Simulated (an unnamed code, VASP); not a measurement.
**BaO: VASP beside the unnamed code**

File POSCAR:

```
BaO
1.0
    0.0000000000      2.7719426816      2.7719426816
    2.7719426816      0.0000000000      2.7719426816
    2.7719426816      2.7719426816      0.0000000000
Ba O
1 1
Direct
    0.0000000000      0.0000000000      0.0000000000
    0.5000000000      0.5000000000      0.5000000000
```

File INCAR.step1:

```
SYSTEM = BaO
PREC = Accurate
ENCUT = 660
ISMEAR = 0
SIGMA = 0.01
LREAL = .FALSE.
LASPH = .TRUE.
NELM = 200
MAGMOM = 0 0 0 0 0 0
LSORBIT = .TRUE.
GGA_COMPAT = .FALSE.
NBANDS = 28
GGA = PE
ALGO = Normal
EDIFF = 1E-5
LWAVE = .TRUE.
LCHARG = .FALSE.
```

Contents of INCAR.step2:

```
SYSTEM = BaO
PREC = Accurate
ENCUT = 660
EDIFF = 1E-6
ISMEAR = 0
SIGMA = 0.01
LREAL = .FALSE.
LASPH = .TRUE.
NELM = 200
ALGO = Normal
ISIF = 2
LWAVE = .FALSE.
LCHARG = .TRUE.
MAGMOM = 0 0 0 0 0 0
LORBIT = 11
LSORBIT = .TRUE.
GGA_COMPAT = .FALSE.
LORBMOM = .TRUE.
METAGGA = R2SCAN
LMIXTAU = .TRUE.
LVHAR = .TRUE.
NBANDS = 28
ISTART = 1
```

The input KPOINTS:

```
regular mesh
0
G
  8 8 8
  0 0 0
```

Input for the unnamed code:

```yaml
crystal:
  lattice:
    - [0.0, 2.7719426816, 2.7719426816]
    - [2.7719426816, 0.0, 2.7719426816]
    - [2.7719426816, 2.7719426816, 0.0]
  atoms:
    - { symbol: Ba, position: [0.0, 0.0, 0.0] }
    - { symbol: O, position: [0.5, 0.5, 0.5] }
kpoints:
  mp_grid: { grid: [8, 8, 8] }
  band_path:
    path:
      - [0.0, 0.0, 0.0]
      - [0.5, 0.0, 0.5]
      - [0.625, 0.25, 0.625]
      - [0.375, 0.375, 0.75]
      - [0.5, 0.5, 0.5]
      - [0.5, 0.25, 0.75]
      - [0.0, 0.5, 0.5]
    npoints: 1
hamiltonian:
  xc: r2scan
scf:
  occupations: { method: fixed }
  n_extra_bands: 8
magnetization:
  noncollinear: true
  spin_orbit: true
output:
  forces: true
  stress: true
  eigenvalues: true
```

Alike in both runs: task single point; functional r2SCAN; k mesh 8 × 8 × 8; non-collinear spin, spin-orbit coupling.

|  | VASP | unnamed code |
| --- | --- | --- |
| version | VASP 6.6.1 | unnamed code |
| potentials or method | VASP PAW PBE potentials, release 64 (Ba_sv, O) | plane waves, PAW |
| plane-wave cutoff (eV) | 660 | 500 |
| occupations | gaussian, width 0.01 eV | fixed |
| valence electrons in the cell | 16 | 16 |

|  | VASP | unnamed code | unnamed code less VASP |
| --- | --- | --- | --- |
| pressure (GPa) | 1.6 | 0.0 | -1.57 |

VASP's potentials were made for PBE, not for r2SCAN.

Run times:

|  | VASP | unnamed code |
| --- | --- | --- |
| wall time | not given | 6.8 s |
| run on | 1 core | 2 threads |
| processor | virtual AMD Turin | AMD EPYC 7R13 (Zen 3) |
| GPUs | none | 1 NVIDIA H100 GPU |
| launch command | `mpirun -np 1 vasp_ncl > vasp.out` | not recorded |

Each run was timed once on a host shared with other jobs, which can slow it. A time includes anything else that the run computed. The unnamed code was a development build. These times show the scale of the cost.
